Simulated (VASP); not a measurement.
Set up this calculation in VASP 6.6.1, as the native input.

```yaml
Task: single point
Functional: PBE
Potentials_or_basis: VASP PAW PBE potentials, release 64 (Sr_sv, B)
Cutoff: 500 eV
k_mesh: 16 × 16 × 16
Occupations: gaussian, width 0.1 eV
Spin: no spin polarisation
Dipole_correction: no
Further_INCAR_settings: ALGO = Normal; EDIFF = 1e-06; NBANDS = 14
```

The structure of SrB lies in POSCAR:

```
SrB
1.0
    3.5010063366      0.0000000000      0.0000000000
    0.0000000000      3.5010063366      0.0000000000
    0.0000000000      0.0000000000      3.5010063366
Sr B
1 1
Direct
    0.0000000000      0.0000000000      0.0000000000
    0.5000000000      0.5000000000      0.5000000000
```

The cell was generated, and may not be a known phase.

The input as run:

INCAR

```
SYSTEM = SrB
PREC     = Accurate       ! precision mode
ENCUT    = 500            ! plane-wave cutoff, eV
EDIFF    = 1E-6           ! SCF threshold, eV
ISMEAR   = 0              ! smearing method
SIGMA    = 0.1            ! smearing width, eV
LREAL    = .FALSE.        ! projectors in reciprocal space
LASPH    = .TRUE.         ! aspherical terms in the spheres
NELM     = 120            ! most SCF steps
ALGO     = Normal         ! electronic algorithm
ISIF     = 2              ! what is computed and relaxed
LWAVE    = .FALSE.        ! write WAVECAR
LCHARG   = .FALSE.        ! write CHGCAR
GGA      = PE             ! functional
NBANDS   = 14             ! bands
GGA_COMPAT= .FALSE.
```

KPOINTS

```
Automatic mesh
0
G
  16 16 16
  0 0 0
```

Potentials or basis: VASP PAW PBE potentials, release 64 (Sr_sv, B).

Command:

```console
$ cat potpaw_PBE.64/Sr_sv/POTCAR potpaw_PBE.64/B/POTCAR > POTCAR
$ mpirun -np 1 vasp_std > vasp.out
```

It gave:

```
Pressure               : 0.2 GPa
Band gap on the k mesh : zero (an odd number of electrons rules out a gap without spin polarisation)
```

Caveat: an odd number of electrons without spin polarisation forces a metal; a magnetic or distorted state may lie lower.

Run time: 110 s on 1 thread of Intel(R) Xeon(R) Processor (Emerald Rapids) (shared host), peak memory 0.23 GiB.
